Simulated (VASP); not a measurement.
Write the native input for VASP 6.6.1 that does the following.

```yaml
Task: single point
Functional: LDA
Potentials_or_basis: VASP PAW LDA potentials, release 64 (Al, Ga_d, N)
Cutoff: 600 eV
k_mesh: 12 × 12 × 6
Occupations: gaussian, width 0.05 eV
Spin: no spin polarisation
Dipole_correction: no
Further_INCAR_settings: ALGO = Normal; EDIFF = 1e-06; NBANDS = 21
```

The structure of AlGaN2 lies in POSCAR:

```
AlGaN2
1.0
    3.3025467763      0.0000000000      0.0000000000
   -1.6512733881      2.8600894055      0.0000000000
    0.0000000000      0.0000000000      5.3517384165
Al Ga N
1 1 2
Direct
    0.0000000000      0.0000000000      0.9992637700
    0.6666666667      0.3333333333      0.4971742100
    0.6666666667      0.3333333333      0.1118036400
    0.0000000000      0.0000000000      0.6281583900
```

This cell differs from its parent crystal: strain +0.050 along x and y, +0.050 along z.

These files were run (other wordings do the same):

INCAR

```
PREC = Accurate
ENCUT = 600
EDIFF = 1E-6
ISMEAR = 0
SIGMA = 0.05
LREAL = False
LASPH = True
NELM = 120
ALGO = Normal
ISIF = 2
LWAVE = False
LCHARG = False
NBANDS = 21
GGA_COMPAT = False
```

KPOINTS

```
regular mesh
0
Gamma
  12 12 6
```

Potentials or basis: VASP PAW LDA potentials, release 64 (Al, Ga_d, N).

Run with:

```bash
$ cat potpaw_LDA.64/Al/POTCAR potpaw_LDA.64/Ga_d/POTCAR potpaw_LDA.64/N/POTCAR > POTCAR
$ mpirun -np 1 vasp_std > vasp.out
```

It gave:

```json
{
  "Pressure": "-24.5 GPa",
  "Largest force": "0.118 eV/Å",
  "Band gap on the k mesh": "1.85 eV"
}
```

Caveat: the cell differs from its parent crystal (strain +0.050 along x and y, +0.050 along z); the cell stands under tension.

It took 2.8 min on 1 thread of Intel Xeon 8481C, with other jobs on the host, peak memory 0.26 GiB.
